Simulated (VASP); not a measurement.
# Co (P6_3/mmc) in VASP: further runs

The runs below take Co through single point, relaxation of cell and atoms, with PBEsol.

Program: VASP 6.6.1. These are calculated values, not measurements. Logs are shortened: lines on timing, memory, paths and dates and some standing lists are left out, and cuts for length are marked.

**1. The cell of the first run**

It takes space group P6_3/mmc (No. 194, hexagonal). The conventional cell has a = 2.424 Å, b = 2.424 Å, c = 3.905 Å, α = 90.00°, β = 90.00°, γ = 120.00°. Within 3.2 Å of Co (site symmetry -6m2) lie 12 Co at 2.40 to 2.42 Å.

**2. Single point, PBEsol**

Input file INCAR:

```
SYSTEM = Co
ALGO = Normal
EDIFF = 1E-6
ENCUT = 520
GGA = PS
ISIF = 2
ISMEAR = -1
LASPH = .TRUE.
LCHARG = .FALSE.
LREAL = .FALSE.
LWAVE = .FALSE.
NBANDS = 16
NELM = 80
PREC = Accurate
SIGMA = 0.1
```

Input file KPOINTS:

```
k-points
0
G
  14 14 8
  0 0 0
```

Input file POSCAR:

```
Co
1.0
    2.4236767716      0.0000000000      0.0000000000
   -1.2118383858      2.0989656548      0.0000000000
    0.0000000000      0.0000000000      3.9051864993
Co
2
Direct
    0.3333333333      0.6666666667      0.2500000000
    0.6666666667      0.3333333333      0.7500000000
```

Potentials or basis: VASP PAW PBE potentials, release 64 (Co).

On the command line:

```
$ cat potpaw_PBE.64/Co/POTCAR > POTCAR
$ mpirun -np 1 vasp_std > vasp.out
```

OUTCAR:

```text
SYSTEM = Co
   EDIFF = 1E-6
   ENCUT = 520
   GGA = PS
   ISIF = 2
   ISMEAR = -1
   LASPH = .TRUE.
   LREAL = .FALSE.
   NELM = 80
   PREC = Accurate

 ion  position               nearest neighbor table
   1  0.333  0.667  0.250-   2 2.40   2 2.40   2 2.40   2 2.40   2 2.40   2 2.40
   2  0.667  0.333  0.750-   1 2.40   1 2.40   1 2.40   1 2.40   1 2.40   1 2.40

  LATTYP: Found a hexagonal cell.
 ALAT       =     2.4236767716
 C/A-ratio  =     1.6112653903

  Lattice vectors:

 A1 = (   2.4236767716,   0.0000000000,   0.0000000000)
 A2 = (  -1.2118383858,   2.0989656548,   0.0000000000)
 A3 = (   0.0000000000,   0.0000000000,   3.9051864993)

Analysis of symmetry for initial positions (statically):
=====================================================================
 Subroutine PRICEL returns:
 Original cell was already a primitive cell.

 Routine SETGRP: Setting up the symmetry group for a
 hexagonal supercell.

 Subroutine GETGRP returns: Found 24 space group operations
 (whereof 12 operations were pure point group operations)
 out of a pool of 24 trial point group operations.

The static configuration has the point symmetry D_3d.
 The point group associated with its full space group is D_6h.

Analysis of symmetry for dynamics (positions and initial velocities):
=====================================================================
 Subroutine PRICEL returns:
 Original cell was already a primitive cell.

 Routine SETGRP: Setting up the symmetry group for a
 hexagonal supercell.

 Subroutine GETGRP returns: Found 24 space group operations
 (whereof 12 operations were pure point group operations)
 out of a pool of 24 trial point group operations.

The dynamic configuration has the point symmetry D_3d.
 The point group associated with its full space group is D_6h.

 Subroutine INISYM returns: Found 24 space group operations
 (whereof 12 operations are pure point group operations),
 and found     1 'primitive' translations

----------------------------------------------------------------------------------------

                                     Primitive cell

  volume of cell :      19.8665

  direct lattice vectors                    reciprocal lattice vectors
     2.423676772  0.000000000  0.000000000     0.412596272  0.238212569  0.000000000
    -1.211838386  2.098965655  0.000000000     0.000000000  0.476425137  0.000000000
[... 78 lines left out ...]
   ICHARG =      2    charge: 1-file 2-atom 10-const
   ISPIN  =      1    spin polarized calculation?
   LNONCOLLINEAR =      F non collinear calculations
   LSORBIT =      F    spin-orbit coupling
   LASPH  =      T    aspherical Exc in radial PAW
   ENCUT  =  520.0 eV  38.22 Ry    6.18 a.u.   4.51  4.51  7.26*2*pi/ulx,y,z
   NELM   =     80;   NELMIN=  2; NELMDL= -5     # of ELM steps
   EDIFF  = 0.1E-05   stopping-criterion for ELM
   LREAL  =      F    real-space projection
   EDIFFG = 0.1E-04   stopping-criterion for IOM
   NSW    =      0    number of steps for IOM
   IBRION =     -1    ionic relax: 0-MD 1-quasi-New 2-CG
   NFREE  =      0    steps in history (QN), initial steepest desc. (CG)
   ISIF   =      2    stress and relaxation
   ISYM   =      2    0-nonsym 1-usesym 2-fastsym
   POTIM  = 0.5000    time-step for ionic-motion
   TEBEG  =    0.0;   TEEND  =   0.0 temperature during run
   PSTRESS=    0.0 pullay stress
   NELECT =      18.0000    total number of electrons
   NUPDOWN=      -1.0000    fix difference up-down
   EMIN   =  10.00;   EMAX   =-10.00  energy-range for DOS
   EFERMI =   0.00;   METHOD = LEGACY
   ISMEAR =    -1;   SIGMA  =   0.10  broadening in eV -4-tet -1-fermi 0-gaus
   EFERMI_NEDOS =   21; number of points for ismear=-14 and -15
   IALGO  =     38    algorithm
   IMIX   =      4    mixing-type and parameters
     AMIX     =   0.40;   BMIX     =  1.00
     AMIX_MAG =   1.60;   BMIX_MAG =  1.00
  volume/ion in A,a.u.               =       9.93        67.03
  Fermi-wavevector in a.u.,A,eV,Ry     =   1.584133  2.993578 34.143526  2.509478
  Thomas-Fermi vector in A             =   2.683798
   LORBIT       =      0    0 simple, 1 ext, 2 COOP (PROOUT), +10 PAW based schemes
   GGA     = PS    functional components
   LHFCALC =     F    Hartree Fock is set to
   AEXX    =    0.0000 exact exchange contribution
   IVDW    =     0    specifies the selected vdW correction
   LEPSILON=     F    determine dielectric tensor
   LRPA    =     F    only Hartree local field effects (RPA)
 non-spin polarized calculation
  energy-cutoff  :      520.00
  volume of cell :       19.87
 maximum number of plane-waves:       553
 NGX is ok and might be reduce to    18
   NGX =  9   NGY =  9   NGZ = 15

 number of electron      18.0000000 magnetization

 Free energy of the ion-electron system (eV)
  ---------------------------------------------------
  ext. energy  EPLUGINS =         0.00000000
  ---------------------------------------------------
  free energy    TOTEN  =       -15.21733188 eV

  energy without entropy =      -15.04629822  energy(sigma->0) =      -15.13181505

 E-fermi :  11.3675     XC(G=0): -14.1279

 val. band max:       11.3631738679   @ k =   0.3571   0.2857   0.2500
 cond. band min:      11.3760538060   @ k =   0.1429   0.0000   0.5000
 fundamental gap:      0.0128799381
 Fermi energy:        11.3674933297

 k-point     1 :       0.0000    0.0000    0.0000
  band No.  band energies     occupation
      1       1.8970      2.00000
      2       6.2017      2.00000
      3       9.3351      2.00000
      4       9.3579      2.00000
      5       9.3579      2.00000
      6       9.7503      2.00000
[... 433 lines left out ...]
      3       7.5893      2.00000
      4       7.9220      2.00000
      5       8.9347      2.00000
      6       9.0637      2.00000
[... 8 lines left out ...]
     15      24.7259      0.00000
     16      26.0421      0.00000

 [... further k-points ...]
[... 5 lines left out ...]
  --------------------------------------------------------------------------------------
  -------------------------------------------------------------------------------------
  Total       -0.0937862     -0.0937862     -0.1049068      0.0000000      0.0000000      0.0000000
  in kB       -7.5635877     -7.5635877     -8.4604325      0.0000000      0.0000000      0.0000000
  external PRESSURE =      -7.8625360 kB  Pullay stress =       0.0000000 kB

 VOLUME and BASIS-vectors are now :
 -----------------------------------------------------------------------------
  energy-cutoff  :      520.00
  volume of cell :       19.87
      direct lattice vectors                 reciprocal lattice vectors
     2.423676772  0.000000000  0.000000000     0.412596272  0.238212569  0.000000000
    -1.211838386  2.098965655  0.000000000     0.000000000  0.476425137  0.000000000
     0.000000000  0.000000000  3.905186499     0.000000000  0.000000000  0.256069717

 POSITION                                       TOTAL-FORCE (eV/Angst)
 -----------------------------------------------------------------------------------
     -0.00000      1.39931      0.97630        -0.000000     -0.000000      0.000000
      1.21184      0.69966      2.92889         0.000000      0.000000      0.000000
 -----------------------------------------------------------------------------------
    total drift:                               -0.000000      0.000000     -0.000000

  FREE ENERGIE OF THE ION-ELECTRON SYSTEM (eV)
  ---------------------------------------------------
  free  energy   TOTEN  =       -15.2173318844 eV

  energy  without entropy=      -15.0462982211  energy(sigma->0) =      -15.13181505
```

OSZICAR:

```text
N       E                     dE             d eps       ncg     rms          rms(c)
DAV:   1     0.739784106009E+02    0.73978E+02   -0.84436E+03  3960   0.157E+03
DAV:   2    -0.159938795339E+02   -0.89972E+02   -0.82911E+02  3848   0.242E+02
DAV:   3    -0.181294252145E+02   -0.21355E+01   -0.20928E+01  4768   0.513E+01
DAV:   4    -0.181659888945E+02   -0.36564E-01   -0.36554E-01  5488   0.513E+00
DAV:   5    -0.181662514186E+02   -0.26252E-03   -0.26252E-03  4856   0.429E-01    0.167E+01
DAV:   6    -0.156501514119E+02    0.25161E+01   -0.12127E+01  4176   0.754E+01    0.466E+00
DAV:   7    -0.152653280972E+02    0.38482E+00   -0.15933E+00  4640   0.254E+01    0.201E+00
DAV:   8    -0.152245870446E+02    0.40741E-01   -0.20861E-02  6216   0.248E+00    0.668E-01
DAV:   9    -0.152173889711E+02    0.71981E-02   -0.12831E-03  5568   0.423E-01    0.620E-02
DAV:  10    -0.152173322083E+02    0.56763E-04   -0.80671E-05  4560   0.944E-02    0.311E-02
DAV:  11    -0.152173318844E+02    0.32385E-06   -0.40120E-06  5192   0.273E-02
   1 F= -.15217332E+02 E0= -.15131815E+02  d E =-.171034E+00
```

Run time: 13 s. Hardware: 1 thread of Intel Xeon 6975P-C (Granite Rapids), shared host; peak memory 0.14 GiB.

Results:

```yaml
Free_energy: -15.2173 eV
Pressure: -0.8 GPa
Band_gap_on_the_k_mesh: zero (bands 9 and 10 overlap by 1.68 eV)
```

Caveat: the PAW data sets were made with another functional, which shifts forces and pressure a little; the run has no spin polarisation. Spin polarisation is off, so any magnetic state and its effect on volume and gap are missing.

**3. Relaxation of cell and atoms, PBEsol**

This run uses another cell than the first one, of 11.07 Å³/atom.

Input file INCAR:

```
PREC = Accurate ; ENCUT = 600
EDIFF = 1E-7 ; ISMEAR = -1
SIGMA = 0.1 ; LREAL = F
LASPH = T ; NELM = 100
ALGO = Normal ; ISIF = 3
LWAVE = F ; LCHARG = F
GGA = PS ; IBRION = 2
NSW = 80 ; EDIFFG = -0.01
```

Input file KPOINTS:

```
Automatic mesh
0
Gamma
  14 14 8
```

Input file POSCAR:

```
Co
1.0
    2.5070990085      0.0000000000      0.0000000000
   -1.2535495042      2.1712114311      0.0000000000
    0.0000000000      0.0000000000      4.0686000000
Co
2
Direct
    0.3333333333      0.6666666667      0.2500000000
    0.6666666667      0.3333333333      0.7500000000
```

Potentials or basis: VASP PAW PBE potentials, release 64 (Co).

On the command line:

```
$ cat potpaw_PBE.64/Co/POTCAR > POTCAR
$ mpirun -np 1 vasp_std > vasp.out
```

It took 82 s on 1 thread of Intel Xeon 6975P-C (Granite Rapids), shared host; peak memory 0.17 GiB.

It converged, with:

```yaml
Free_energy: -15.2185 eV
Relaxed_volume: 9.89 Å³/atom
Relaxed_cell: a = 2.421 Å, b = 2.421 Å, c = 3.900 Å, α = 90.00°, β = 90.00°, γ = 120.00°
Space_group_after_relaxing_to_0.1_Å: P6_3/mmc (No. 194)
Energy_gained_by_relaxing: 100.1 meV/atom
Ionic_steps: 9
Pressure_after_relaxing: 0.0 GPa
Band_gap_on_the_k_mesh: zero (bands 9 and 10 overlap by 1.69 eV)
```

The path:
```tsv
step	energy change (eV)	largest force (eV/Å)	pressure (GPa)	volume (Å³)
1	0.0000	0.0000	-24.25	22.15
2	0.1914	0.0000	55.40	17.20
3	-0.1997	0.0000	-1.02	19.86
4	-0.2000	0.0000	-0.18	19.80
5	-0.1999	0.0000	0.47	19.76
6	-0.2001	0.0000	-0.57	19.83
7	-0.2001	0.0000	-0.26	19.81
8	-0.2002	0.0000	0.10	19.78
9	-0.2002	0.0000	0.02	19.79
```

Final structure:
```xyz
2
Lattice="2.4206 0.0000 0.0000 -1.2103 2.0963 0.0000 0.0000 0.0000 3.8996" Properties=species:S:1:pos:R:3 pbc="T T T"
Co    0.0000    1.3975    0.9749
Co    1.2103    0.6988    2.9247
```

Levels at points of the mesh, in eV from the Fermi level:
```tsv
k point	band 5	band 6	band 7	band 8	band 9	band 10	band 11	band 12	band 13
(0.00, 0.00, 0.00)	-2.02	-1.63	-1.63	-1.22	-1.22	-0.13	0.12	0.12	7.68
(0.50, 0.00, 0.00)	-2.23	-2.00	-1.58	0.27	0.41	0.46	2.07	4.19	10.63
(0.00, 0.00, 0.50)	-2.10	-2.10	-2.10	-2.10	-0.25	-0.25	-0.25	-0.25	16.36
(0.50, 0.00, 0.50)	-1.08	-1.08	-0.40	-0.40	0.39	0.39	1.96	1.96	8.49
```

Caveat: the PAW data sets were made with another functional, which shifts forces and pressure a little; the run has no spin polarisation. Spin polarisation is off, so any magnetic state and its effect on volume and gap are missing.

(Part 1 of 2 ends here.)
